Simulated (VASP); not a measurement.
GaSi2:

```
CELL_PARAMETERS angstrom
3.32656 0.00000 0.00000
-1.66328 2.88088 0.00000
0.00000 0.00000 10.48555
ATOMIC_POSITIONS crystal
Ga 0.33333 0.66667 0.37500
Ga 0.66667 0.33333 0.87500
Si 0.33333 0.66667 0.00000
Si 0.66667 0.33333 0.50000
Si 0.00000 0.00000 0.25000
Si 0.00000 0.00000 0.75000
```

| Property | Result |
| --- | --- |
| Program | VASP 6.6.1 |
| Task | relaxation of cell and atoms |
| Functional | PBE |
| Potentials or basis | VASP PAW PBE potentials, release 64 (Ga_d, Si) |
| Cutoff | 500 eV |
| k mesh | 6 × 6 × 2 |
| Occupations | gaussian, width 0.1 eV |
| Spin | no spin polarisation |

At the start: pressure 20.9 GPa; volume 16.75 Å³/atom.

Q: Where does the relaxation end?

A: Over 25 steps the energy falls by 753.5 meV/atom and the volume is 18.54 Å³/atom (+10.7 %); space group P6_3mc (No. 186, to 0.1 Å) before and after.

The path:
```
step  energy change (eV)  largest force (eV/Å)  pressure (GPa)  volume (Å³)
   1              0.0000                2.6784           20.85       100.49
   2             -1.3111                0.1141           -7.36       135.56
   3             -1.6215                0.4703           -1.84       122.29
   4             -1.8984                0.7538           -2.18       120.41
   5             -2.7219                1.0146           -1.71       113.60
   6             -2.4309                1.9900           13.06        94.50
   7             -2.8649                1.2220            0.37       109.08
   8             -3.2852                1.1267            3.04       102.29
   9             -3.4054                0.8070            1.77       104.11
  10             -3.4055                0.8132            1.79       104.08
  11             -3.6628                0.6106           -0.77       106.84
  12             -3.8320                0.4701           -2.90       110.19
  13             -3.9568                0.4373           -4.64       116.83
  14             -4.1909                0.4752            0.32       110.28
  15             -4.1998                0.5388            1.66       108.98
  16             -4.3408                0.7317            4.12       107.84
  17             -4.3417                0.7719            4.44       107.69
  18             -4.4774                0.4392            0.52       113.48
  19             -4.4789                0.3649           -0.09       114.57
  20             -4.4794                0.3926            0.11       114.17
  21             -4.4964                0.2869           -0.24       113.96
  22             -4.5074                0.0999           -0.94       113.49
  23             -4.5170                0.0604           -0.07       111.45
  24             -4.5173                0.0519            0.15       111.02
  25             -4.5209                0.0386            0.02       111.26
```

Final structure:
```yaml
crystal:
  lattice:
    - [3.66636, 0.00000, 0.00000]
    - [-1.83318, 3.17516, 0.00000]
    - [0.00000, 0.00000, 9.55698]
  atoms:
    - { symbol: Ga, position: [0.33333, 0.66667, 0.37679] }
    - { symbol: Ga, position: [0.66667, 0.33333, 0.87679] }
    - { symbol: Si, position: [0.33333, 0.66667, 0.06520] }
    - { symbol: Si, position: [0.66667, 0.33333, 0.56520] }
    - { symbol: Si, position: [0.00000, 0.00000, 0.18301] }
    - { symbol: Si, position: [0.00000, 0.00000, 0.68301] }
```

Caveat: the k points lie up to 0.33 Å⁻¹ apart in the final cell, too coarse for converged energies and pressures of a metal.

Time and hardware: the PBE cell relaxation behind this (6 atoms in its input) needed 11 min on one MPI rank of Intel Xeon 8481C. Launch command: `mpirun -np 1 vasp_std > vasp.out`. The host was shared with other jobs.
